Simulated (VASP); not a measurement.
# AlAs (F-43m) in VASP: notebook

AlAs is run at these levels: PBE+D3(BJ); tasks: single point.

Program: VASP 6.6.1. These are calculated values, not measurements. Logs are shortened: lines on timing, memory, paths and dates and some standing lists are left out, and cuts for length are marked.

### 1 The cell of the first run

The structure is cubic, space group F-43m (No. 216). Conventional cell: a = 5.545 Å, b = 5.545 Å, c = 5.545 Å, α = 90.00°, β = 90.00°, γ = 90.00°. Within 3.2 Å of As (site symmetry -43m) lie 4 Al at 2.40 Å. Within 3.2 Å of Al (site symmetry -43m) lie 4 As at 2.40 Å.

### 2 Single point, PBE+D3(BJ)

INCAR

```
SYSTEM = AlAs
ALGO = Normal ; EDIFF = 1E-6
ENCUT = 500 ; GGA = PE
GGA_COMPAT = .False. ; ISIF = 2
ISMEAR = -1 ; IVDW = 12
LASPH = .True. ; LCHARG = .False.
LREAL = .False. ; LWAVE = .False.
NBANDS = 11 ; NELM = 120
PREC = Accurate ; SIGMA = 0.05
```

KPOINTS

```
k-points
0
Gamma
  8 8 8
  0 0 0
```

POSCAR

```
AlAs
1.0
    0.0000000000      2.7726205221      2.7726205221
    2.7726205221      0.0000000000      2.7726205221
    2.7726205221      2.7726205221      0.0000000000
As Al
1 1
Direct
    0.7500000000      0.7500000000      0.7500000000
    0.0000000000      0.0000000000      0.0000000000
```

Potentials or basis: VASP PAW PBE potentials, release 64 (As, Al).

Started as:

```console
$ cat potpaw_PBE.64/As/POTCAR potpaw_PBE.64/Al/POTCAR > POTCAR
$ mpirun -np 1 vasp_std > vasp.out
```

OUTCAR:

```text
SYSTEM = AlAs
   EDIFF = 1E-6
   ENCUT = 500
   GGA = PE
   ISIF = 2
   ISMEAR = -1
   IVDW = 12
   LASPH = .True.
   LREAL = .False.
   NELM = 120
   PREC = Accurate
 IVDW          = 12

 ion  position               nearest neighbor table
   1  0.750  0.750  0.750-   2 2.40   2 2.40   2 2.40   2 2.40
   2  0.000  0.000  0.000-   1 2.40   1 2.40   1 2.40   1 2.40

  LATTYP: Found a face centered cubic cell.
 ALAT       =     5.5452410442

  Lattice vectors:

 A1 = (   0.0000000000,   2.7726205221,   2.7726205221)
 A2 = (   2.7726205221,   0.0000000000,   2.7726205221)
 A3 = (   2.7726205221,   2.7726205221,   0.0000000000)

Analysis of symmetry for initial positions (statically):
=====================================================================
 Subroutine PRICEL returns:
 Original cell was already a primitive cell.

 Routine SETGRP: Setting up the symmetry group for a
 face centered cubic supercell.

 Subroutine GETGRP returns: Found 24 space group operations
 (whereof 24 operations were pure point group operations)
 out of a pool of 48 trial point group operations.

The static configuration has the point symmetry T_d .

Analysis of symmetry for dynamics (positions and initial velocities):
=====================================================================
 Subroutine PRICEL returns:
 Original cell was already a primitive cell.

 Routine SETGRP: Setting up the symmetry group for a
 face centered cubic supercell.

 Subroutine GETGRP returns: Found 24 space group operations
 (whereof 24 operations were pure point group operations)
 out of a pool of 48 trial point group operations.

The dynamic configuration has the point symmetry T_d .

 Subroutine INISYM returns: Found 24 space group operations
 (whereof 24 operations are pure point group operations),
 and found     1 'primitive' translations

----------------------------------------------------------------------------------------

                                     Primitive cell

  volume of cell :      42.6286

  direct lattice vectors                    reciprocal lattice vectors
     0.000000000  2.772620522  2.772620522    -0.180334812  0.180334812  0.180334812
     2.772620522  0.000000000  2.772620522     0.180334812 -0.180334812  0.180334812
     2.772620522  2.772620522  0.000000000     0.180334812  0.180334812 -0.180334812

  length of vectors
     3.921077546  3.921077546  3.921077546     0.312349056  0.312349056  0.312349056

  position of ions in fractional coordinates (direct lattice)
     0.750000000  0.750000000  0.750000000
     0.000000000  0.000000000  0.000000000

  ion indices of the primitive-cell ions
   primitive index   ion index
                 1           1
                 2           2

----------------------------------------------------------------------------------------

 KPOINTS: k-points

Automatic generation of k-mesh.
 Grid dimensions read from file:
 generate k-points for:    8    8    8

 Generating k-lattice:

  Cartesian coordinates                     Fractional coordinates (reciprocal lattice)
    -0.022541851  0.022541851  0.022541851     0.125000000  0.000000000  0.000000000
     0.022541851 -0.022541851  0.022541851     0.000000000  0.125000000  0.000000000
     0.022541851  0.022541851 -0.022541851     0.000000000  0.000000000  0.125000000

  Length of vectors
     0.039043632  0.039043632  0.039043632

  Shift w.r.t. Gamma in fractional coordinates (k-lattice)
     0.000000000  0.000000000  0.000000000

 Subroutine IBZKPT returns following result:
 ===========================================

 Found     29 irreducible k-points:

 Following reciprocal coordinates:
            Coordinates               Weight
  0.000000  0.000000  0.000000      1.000000
  0.125000  0.000000  0.000000      8.000000
  0.250000  0.000000  0.000000      8.000000
  0.375000  0.000000  0.000000      8.000000
  0.500000  0.000000  0.000000      4.000000
  0.125000  0.125000  0.000000      6.000000
[... 16 lines left out ...]
  0.500000  0.250000  0.125000     48.000000
 -0.375000  0.250000  0.125000     24.000000
 [... further k-points ...]
   k-points           NKPTS =     29   k-points in BZ     NKDIM =     29   number of bands    NBANDS=     11
   number of dos      NEDOS =    301   number of ions     NIONS =      2
   total plane-waves  NPLWV =  27000
   dimension x,y,z NGX =    30 NGY =   30 NGZ =   30
   dimension x,y,z NGXF=    60 NGYF=   60 NGZF=   60
   ions per type =               1   1
   NGX,Y,Z   is equivalent  to a cutoff of  12.72, 12.72, 12.72 a.u.
   NGXF,Y,Z  is equivalent  to a cutoff of  25.44, 25.44, 25.44 a.u.
 SYSTEM =  AlAs
   PREC   = accura    normal or accurate (medium, high low for compatibility)
   ISTART =      0    job   : 0-new  1-cont  2-samecut
   ICHARG =      2    charge: 1-file 2-atom 10-const
   ISPIN  =      1    spin polarized calculation?
   LNONCOLLINEAR =      F non collinear calculations
   LSORBIT =      F    spin-orbit coupling
   LASPH  =      T    aspherical Exc in radial PAW
   ENCUT  =  500.0 eV  36.75 Ry    6.06 a.u.   7.15  7.15  7.15*2*pi/ulx,y,z
   NELM   =    120;   NELMIN=  2; NELMDL= -5     # of ELM steps
   EDIFF  = 0.1E-05   stopping-criterion for ELM
   LREAL  =      F    real-space projection
   EDIFFG = 0.1E-04   stopping-criterion for IOM
   NSW    =      0    number of steps for IOM
   IBRION =     -1    ionic relax: 0-MD 1-quasi-New 2-CG
   NFREE  =      0    steps in history (QN), initial steepest desc. (CG)
   ISIF   =      2    stress and relaxation
   ISYM   =      2    0-nonsym 1-usesym 2-fastsym
   POTIM  = 0.5000    time-step for ionic-motion
   TEBEG  =    0.0;   TEEND  =   0.0 temperature during run
   PSTRESS=    0.0 pullay stress
   NELECT =       8.0000    total number of electrons
   NUPDOWN=      -1.0000    fix difference up-down
   EMIN   =  10.00;   EMAX   =-10.00  energy-range for DOS
   EFERMI =   0.00;   METHOD = LEGACY
   ISMEAR =    -1;   SIGMA  =   0.05  broadening in eV -4-tet -1-fermi 0-gaus
   EFERMI_NEDOS =   21; number of points for ismear=-14 and -15
   IALGO  =     38    algorithm
   IMIX   =      4    mixing-type and parameters
     AMIX     =   0.40;   BMIX     =  1.00
     AMIX_MAG =   1.60;   BMIX_MAG =  1.00
  volume/ion in A,a.u.               =      21.31       143.84
  Fermi-wavevector in a.u.,A,eV,Ry     =   0.937284  1.771209 11.952728  0.878501
  Thomas-Fermi vector in A             =   2.064379
   LORBIT       =      0    0 simple, 1 ext, 2 COOP (PROOUT), +10 PAW based schemes
   GGA     = PE    functional components
   LHFCALC =     F    Hartree Fock is set to
   AEXX    =    0.0000 exact exchange contribution
   IVDW    =    12    specifies the selected vdW correction
   LEPSILON=     F    determine dielectric tensor
   LRPA    =     F    only Hartree local field effects (RPA)
 non-spin polarized calculation
  energy-cutoff  :      500.00
  volume of cell :       42.63
 maximum number of plane-waves:      1106
 NGX is ok and might be reduce to    30
   NGX = 15   NGY = 15   NGZ = 15

 number of electron       8.0000000 magnetization

 Free energy of the ion-electron system (eV)
  ---------------------------------------------------
  ext. energy  EPLUGINS =         0.00000000
  ---------------------------------------------------
  free energy    TOTEN  =        -9.28156673 eV

  energy without entropy =       -9.28156669  energy(sigma->0) =       -9.28156671

 E-fermi :   5.0983     XC(G=0):  -9.2849

 val. band max:        4.4317874845   @ k =   0.0000   0.0000   0.0000
 cond. band min:       5.7514146259   @ k =   0.5000   0.5000   0.0000
 fundamental gap:      1.3196271413
 Fermi energy:         5.0982960836

 k-point     1 :       0.0000    0.0000    0.0000
  band No.  band energies     occupation
      1      -7.7935      2.00000
      2       4.4318      2.00000
      3       4.4318      2.00000
      4       4.4318      2.00000
      5       6.9950      0.00000
      6       8.8254      0.00000
      7       8.8254      0.00000
      8       8.8254      0.00000
      9      13.5642      0.00000
     10      13.5642      0.00000
     11      13.6470      0.00000

 k-point     2 :       0.1250    0.0000    0.0000
  band No.  band energies     occupation
      1      -7.6279      2.00000
      2       2.9948      2.00000
      3       4.2605      2.00000
      4       4.2605      2.00000
      5       7.6176      0.00000
      6       9.1243      0.00000
      7       9.1243      0.00000
      8       9.3524      0.00000
      9      12.9242      0.00000
     10      12.9242      0.00000
     11      14.3539      0.00000

 k-point     3 :       0.2500    0.0000    0.0000
  band No.  band energies     occupation
      1      -7.1655      2.00000
      2       0.9291      2.00000
      3       3.9248      2.00000
      4       3.9248      2.00000
      5       7.3143      0.00000
      6       9.4573      0.00000
      7       9.4573      0.00000
      8      11.2696      0.00000
      9      12.8364      0.00000
     10      12.8364      0.00000
     11      14.0251      0.00000

 k-point     4 :       0.3750    0.0000    0.0000
  band No.  band energies     occupation
      1      -6.5572      2.00000
      2      -0.7318      2.00000
      3       3.6587      2.00000
      4       3.6587      2.00000
      5       6.9459      0.00000
      6       9.2895      0.00000
      7       9.2895      0.00000
      8      12.3373      0.00000
      9      14.2371      0.00000
     10      14.2371      0.00000
     11      14.6149      0.00000

 k-point     5 :       0.5000    0.0000    0.0000
  band No.  band energies     occupation
      1      -6.2241      2.00000
      2      -1.4258      2.00000
      3       3.5623      2.00000
      4       3.5623      2.00000
      5       6.8117      0.00000
      6       9.1523      0.00000
      7       9.1523      0.00000
      8      12.2910      0.00000
      9      16.1539      0.00000
     10      16.2697      0.00000
     11      16.2697      0.00000
[... 211 lines left out ...]
 k-point    21 :       0.5000    0.5000    0.0000
  band No.  band energies     occupation
      1      -5.6112      2.00000
      2      -1.2239      2.00000
      3       2.1155      2.00000
      4       2.1155      2.00000
      5       5.7514      0.00000
      6       6.7221      0.00000
      7      15.2489      0.00000
      8      15.2489      0.00000
      9      16.9089      0.00000
     10      17.3579      0.00000
     11      17.3579      0.00000

 k-point    22 :       0.3750    0.2500    0.1250
  band No.  band energies     occupation
      1      -6.7764      2.00000
      2       0.5689      2.00000
      3       2.3409      2.00000
      4       3.3961      2.00000
      5       8.0911      0.00000
      6       9.0098      0.00000
      7       9.7896      0.00000
      8      11.1983      0.00000
      9      12.8705      0.00000
     10      15.1882      0.00000
     11      16.9327      0.00000

 k-point    23 :       0.5000    0.2500    0.1250
  band No.  band energies     occupation
      1      -6.2248      2.00000
      2      -0.5348      2.00000
      3       1.7321      2.00000
      4       2.9810      2.00000
      5       8.2143      0.00000
      6       9.0351      0.00000
      7      10.4029      0.00000
      8      11.5105      0.00000
      9      14.1006      0.00000
     10      15.3116      0.00000
     11      16.9426      0.00000

 k-point    24 :      -0.3750    0.2500    0.1250
  band No.  band energies     occupation
      1      -5.9330      2.00000
      2      -1.0700      2.00000
      3       1.5828      2.00000
      4       2.7810      2.00000
      5       8.2254      0.00000
      6       8.7580      0.00000
      7      11.3606      0.00000
      8      12.3238      0.00000
      9      13.0558      0.00000
     10      15.7037      0.00000
     11      17.1322      0.00000

 [... further k-points ...]

------------------------ aborting loop because EDIFF is reached ----------------------------------------

 Edisp (eV)   -0.67806

 E8    (eV) :    -0.2967

  FORCE on cell =-STRESS in cart. coord.  units (eV):
  Direction    XX          YY          ZZ          XY          YZ          ZX
  --------------------------------------------------------------------------------------
  -------------------------------------------------------------------------------------
  Total       1.48974     1.48974     1.48974    -0.00000     0.00000    -0.00000
  in kB      55.99119    55.99119    55.99119    -0.00000     0.00000    -0.00000
  external pressure =       55.99 kB  Pullay stress =        0.00 kB

 VOLUME and BASIS-vectors are now :
 -----------------------------------------------------------------------------
  energy-cutoff  :      500.00
  volume of cell :       42.63
      direct lattice vectors                 reciprocal lattice vectors
     0.000000000  2.772620522  2.772620522    -0.180334812  0.180334812  0.180334812
     2.772620522  0.000000000  2.772620522     0.180334812 -0.180334812  0.180334812
     2.772620522  2.772620522  0.000000000     0.180334812  0.180334812 -0.180334812

 POSITION                                       TOTAL-FORCE (eV/Angst)
 -----------------------------------------------------------------------------------
      4.15893      4.15893      4.15893        -0.000000     -0.000000     -0.000000
      0.00000      0.00000      0.00000         0.000000      0.000000      0.000000
 -----------------------------------------------------------------------------------
    total drift:                               -0.000000     -0.000000     -0.000000

  FREE ENERGIE OF THE ION-ELECTRON SYSTEM (eV)
  ---------------------------------------------------
  free  energy   TOTEN  =        -9.9596299912 eV

  energy  without entropy=       -9.9596299547  energy(sigma->0) =       -9.95962997
```

Run time: 20 s. Hardware: 1 thread of Intel Xeon Platinum 8488C (Sapphire Rapids), shared host; peak memory 0.18 GiB.

What came out:

```
Free energy                : -9.9596 eV
Pressure                   : 5.6 GPa
Band gap on the k mesh     : 1.32 eV, indirect (least direct gap 2.56 eV)
Dispersion energy per atom : -0.339 eV
```

### 3 Single point, PBE+D3(BJ)

This run uses another cell than the first one, of 21.77 Å³/atom, 1.021 times its volume.

INCAR

```
SYSTEM = AlAs
PREC = Accurate ; ENCUT = 500
EDIFF = 1E-6 ; ISMEAR = -1
SIGMA = 0.05 ; LREAL = .FALSE.
LASPH = .TRUE. ; NELM = 120
ALGO = Normal ; ISIF = 2
LWAVE = .FALSE. ; LCHARG = .TRUE.
GGA = PE ; IVDW = 12
LELF = .TRUE. ; LVHAR = .TRUE.
NBANDS = 11 ; GGA_COMPAT = .FALSE.
```

KPOINTS

```
regular mesh
0
G
  8 8 8
  0 0 0
```

POSCAR

```
AlAs
1.0
    0.0000000000      2.7921466621      2.7921466621
    2.7921466621      0.0000000000      2.7921466621
    2.7921466621      2.7921466621      0.0000000000
As Al
1 1
Direct
    0.7500000000      0.7500000000      0.7500000000
    0.0000000000      0.0000000000      0.0000000000
```

Potentials or basis: VASP PAW PBE potentials, release 64 (As, Al).

Started as:

```console
$ cat potpaw_PBE.64/As/POTCAR potpaw_PBE.64/Al/POTCAR > POTCAR
$ mpirun -np 1 vasp_std > vasp.out
```

It took 18 s on 1 thread of Intel Xeon Platinum 8488C (Sapphire Rapids), shared host; peak memory 0.18 GiB.

The run converged. Its results:

* Free energy: -9.9857 eV
* Pressure: 3.7 GPa
* Band gap on the k mesh: 1.36 eV, indirect (least direct gap 2.39 eV)
* Dispersion energy per atom: -0.331 eV

Levels at points of the mesh, in eV from the valence-band top:
```csv
k point,band 1,band 2,band 3,band 4,band 5,band 6,band 7,band 8,band 9
"(0.00, 0.00, 0.00)",-12.10,0.00,0.00,0.00,2.39,4.36,4.36,4.36,9.09
"(0.50, 0.00, 0.00)",-10.58,-5.76,-0.85,-0.85,2.30,4.71,4.71,7.82,11.54
"(0.50, 0.50, 0.00)",-9.99,-5.58,-2.27,-2.27,1.36,2.29,10.65,10.65,12.23
```

A k mesh can miss the band edges. A hybrid or GW would open this gap; PBE tends to underestimate it.
